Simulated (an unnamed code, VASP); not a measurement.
## One calculation of Y, two programs

Contents of INCAR:

```
SYSTEM = Y
  ALGO = Fast
  EDIFF = 1E-7
  EDIFFG = -0.005
  ENCUT = 600
  GGA = PE
  IBRION = 2
  ISIF = 3
  ISMEAR = 0
  LASPH = .TRUE.
  LCHARG = .FALSE.
  LREAL = .FALSE.
  LWAVE = .FALSE.
  NELM = 80
  NSW = 100
  PREC = Accurate
  SIGMA = 0.1
```

Contents of KPOINTS:

```
k-points
0
G
  15 15 8
  0 0 0
```

POSCAR

```
Y
1.0
    3.6514992371      0.0000000000      0.0000000000
   -1.8257496185      3.1622911012      0.0000000000
    0.0000000000      0.0000000000      5.7474000000
Y
2
Direct
    0.3333333333      0.6666666667      0.2500000000
    0.6666666667      0.3333333333      0.7500000000
```

Input for the unnamed code:

```yaml
crystal:
  lattice:
    - [3.6514992371, 0.0, 0.0]
    - [-1.8257496185, 3.1622911012, 0.0]
    - [0.0, 0.0, 5.7474]
  atoms:
    - { symbol: "Y", position: [0.3333333333, 0.6666666667, 0.25] }
    - { symbol: "Y", position: [0.6666666667, 0.3333333333, 0.75] }
basis:
  ecutwfc: 420
kpoints:
  mp_grid: { grid: [15, 15, 8] }
hamiltonian:
  xc: pbe
scf:
  occupations: { method: gaussian, width: 0.1 }
output:
  forces: true
  stress: true
  eigenvalues: true
  write_density: true
  write_potential: true
  elf: true
  volumetric_format: npy
relax:
  adjacent_minimum: "off"
  f_tol: 0.005
  max_steps: 80
  cell: { stress_tol: 0.05 }
```

Alike in both runs: task relaxation of cell and atoms; functional PBE; k mesh 15 × 15 × 8; occupations gaussian, width 0.1 eV; no spin polarisation.

|  | VASP | unnamed code |
| --- | --- | --- |
| version | VASP 6.6.1 | unnamed code |
| potentials or method | VASP PAW PBE potentials, release 64 (Y_sv) | scalar-relativistic, plane waves, PAW |
| plane-wave cutoff (eV) | 600 | 420 |
| valence electrons in the cell | 22 | 22 |

|  | VASP | unnamed code | unnamed code less VASP |
| --- | --- | --- | --- |
| gap on the k mesh at the Fermi level, each at its own relaxed structure (eV) | none | none | - |
| relaxed volume (Å³/atom) | 32.76 | 32.85 | +0.085 |
| relaxed length of the cell vector where the two differ most in proportion (Å) | 3.653 | 3.656 | +0.0035 |

A gap of «none» marks a metal or a gap that the smearing closes.

Cost of the runs:

- unnamed code: 3.9 s of wall time on 4 threads of an Intel Xeon Platinum 8488C (Sapphire Rapids), started by `dft run input.yaml --threads 4 --pin off --max-ram 12288MiB --backend cpu --events-out ev --progress --plain --runs-dir out`.

Each time is that of a single run on a shared host, so it is rough. The unnamed code's time covers its whole relaxation, of 4 steps. The unnamed code was a development build.
